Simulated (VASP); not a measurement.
Crystal: B2P.

```
B P
1.0
    -1.50243   -2.66617    0.06125
     0.05822    1.83544   -3.87871
     4.56529   -2.69965   -0.04357
B P
4 2
Direct
  0.32211 0.70395 0.79068
  0.88596 0.70157 0.29195
  0.14635 0.30678 0.71544
  0.62395 0.27425 0.20263
  0.01515 0.99533 0.99647
  0.50648 0.01813 0.50283
```

```yaml
Program: VASP 6.6.1
Task: relaxation of cell and atoms
Functional: PBE
Potentials_or_basis: VASP PAW PBE potentials, release 64 (B, P)
Cutoff: 600 eV
k_mesh: 8 × 8 × 4
Occupations: gaussian, width 0.2 eV
Spin: no spin polarisation
```

At the start: pressure 2.4 GPa; volume 10.42 Å³/atom.

**Question.** How do energy, volume and symmetry change on relaxing?

**Answer.** Over 19 steps the energy falls by 47.8 meV/atom and the volume is 10.36 Å³/atom (-0.6 %); space group P1 (No. 1, to 0.1 Å) before, R-3m (No. 166, to 0.1 Å).

Step by step:
```tsv
step	energy change (eV)	largest force (eV/Å)	pressure (GPa)	volume (Å³)
1	0.0000	3.0990	2.43	62.53
2	0.0845	2.6182	-2.39	63.94
3	-0.1800	0.6838	-0.77	63.11
4	-0.1802	0.6542	-0.70	63.09
5	-0.2277	0.3962	-0.41	62.83
6	-0.2456	0.6272	0.13	62.52
7	-0.2632	0.3739	-0.14	62.39
8	-0.2648	0.2287	-0.11	62.42
9	-0.2724	0.1884	-0.05	62.34
10	-0.2754	0.2859	0.07	62.23
11	-0.2801	0.1383	-0.08	62.19
12	-0.2804	0.1373	-0.12	62.18
13	-0.2835	0.1294	0.06	62.11
14	-0.2847	0.1400	0.28	62.04
15	-0.2859	0.0853	-0.04	62.16
16	-0.2861	0.0849	-0.21	62.23
17	-0.2864	0.0507	0.02	62.17
18	-0.2865	0.0307	-0.03	62.18
19	-0.2866	0.0202	0.04	62.15
```

Final structure:
```
B P
1.0
    -1.50700   -2.60916   -0.00050
     0.00510    1.73411   -3.93555
     4.53587   -2.61890   -0.01497
B P
4 2
Cartesian
  3.0299 -1.7543 -2.8124
  0.0057 -1.7437 -2.8048
  3.0248 -1.7448 -1.1468
  0.0080 -1.7444 -1.1412
  3.0343 -3.4933 -3.9488
  1.5187 -0.8812 -3.9423
```

Cost: the PBE cell relaxation behind this (6 atoms in its input) took 16 min (wall time) on one MPI rank of Intel Xeon Platinum 8259CL (Skylake/Cascade Lake). Command: `mpirun -np 1 vasp_std > vasp.out`. The host was shared with other jobs.
